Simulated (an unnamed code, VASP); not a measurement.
Two plane-wave programs on MgTe

```xyz
20
Lattice="4.5408 0.0000 0.0000 0.0000 7.3851 0.0000 0.0000 0.0000 31.0406" Properties=species:S:1:pos:R:3 pbc="T T T"
Mg    2.2704   -0.4247    7.6497
Mg    4.5408    3.8487    8.1863
Mg    4.5408    0.0565   10.9818
Mg    2.2704    3.7655   12.2041
Mg    2.2704    0.0438   14.8903
Mg    4.5408    3.7364   16.1503
Mg    4.5408    0.0730   18.8365
Mg    2.2704    3.7490   20.0588
Mg    2.2704    0.1561   22.8543
Mg    4.5408    3.2678   23.3909
Te    2.2704    4.4512    6.7269
Te    4.5408    0.9739    8.3435
Te    4.5408    4.6592   10.8745
Te    2.2704    0.9808   12.2758
Te    2.2704    4.6497   14.8383
Te    4.5408    0.9571   16.2023
Te    4.5408    4.6733   18.7648
Te    2.2704    0.9666   20.1661
Te    2.2704    4.6665   22.6972
Te    4.5408    0.7586   24.3137
```

Alike in both runs: functional PBE; dispersion D3(BJ); k mesh 4 × 3 × 1; occupations gaussian, width 0.03 eV; no spin polarisation.

The unnamed code relaxed the structure, and its values are those at the end. VASP's run is a single point on that final structure, the one shown.

```csv
,VASP,unnamed code
version,VASP 6.6.1,unnamed code
potentials or method,"VASP PAW PBE potentials, release 64 (Mg, Te)","scalar-relativistic, plane waves, PAW"
plane-wave cutoff (eV),520,420
valence electrons in the cell,80,260
```

VASP gave:

| Property | Result |
| --- | --- |
| gap on the k mesh at the Fermi level (eV) | 2.48 |
| least direct gap on the mesh (eV) | 2.48 |
| rms of the force components (eV/Å) | 0.017 |

Which values does the unnamed code return?

gap on the k mesh at the Fermi level (eV): 2.49; least direct gap on the mesh (eV): 2.49; rms of the force components (eV/Å): 0.017.

VASP's potentials hold 80 valence electrons a cell and the unnamed code's 260, so a difference there can come from the potentials and not from the codes. The unnamed code's warnings: vacuum density over bound.

Spin-orbit coupling is off throughout.

Run times:

|  | unnamed code | VASP |
| --- | --- | --- |
| wall time | 6.7 s | not given |
| run on | 2 threads | 1 core |
| processor | AMD EPYC 7R13 (Zen 3) | virtual AMD Turin |
| GPUs | 1 NVIDIA H100 GPU | none |
| launch command | not recorded | `mpirun -np 1 vasp_std > vasp.out` |

Each time is that of a single run on a host shared with other jobs, which can slow it. The unnamed code's time covers its whole relaxation, of 5 steps. The unnamed code was a development build.
